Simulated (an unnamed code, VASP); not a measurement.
One calculation of SiO2, two programs

```
CELL_PARAMETERS angstrom
4.19445 0.00000 0.00000
0.00000 4.19445 0.00000
0.00000 0.00000 2.67850
ATOMIC_POSITIONS crystal
Si 0.00000 0.00000 0.00000
Si 0.50000 0.50000 0.50000
O 0.30605 0.30605 0.00000
O 0.19395 0.80605 0.50000
O 0.69395 0.69395 0.00000
O 0.80605 0.19395 0.50000
```

Alike in both runs: functional PBEsol; k mesh 6 × 6 × 8; occupations fermi-dirac, width 0.02 eV; no spin polarisation.

The unnamed code relaxed the structure, and its values are those at the end. VASP's run is a single point on that final structure, the one shown.

|  | VASP | unnamed code |
| --- | --- | --- |
| version | VASP 6.6.1 | unnamed code |
| potentials or method | VASP PAW PBE potentials, release 64 (Si, O), cutoff 520 eV | plane waves, PAW |
| valence electrons in the cell | 32 | 32 |

VASP gave:

```
pressure (GPa)                     : 0.7
rms of the force components (eV/Å) : 0.016
```

Problem. What did the unnamed code give for the same quantities?

Solution. Pressure (GPa): 0.0; rms of the force components (eV/Å): 0.000.

VASP's potentials were made for PBE, not for PBEsol. The functional is the same, so the differences come from potentials, cutoffs and numerics.

Time and hardware:

|  | unnamed code | VASP |
| --- | --- | --- |
| wall time | 22 s | not given |
| run on | 1 thread | 1 core |
| processor | Intel Xeon at 2.3 GHz | Intel Xeon 6975P-C (Granite Rapids) |
| launch command | not recorded | `mpirun -np 1 vasp_std > vasp.out` |

Each time is that of a single run on a host shared with other jobs, which can slow it. The unnamed code's time covers its whole relaxation, of 8 steps. The unnamed code was a development build.
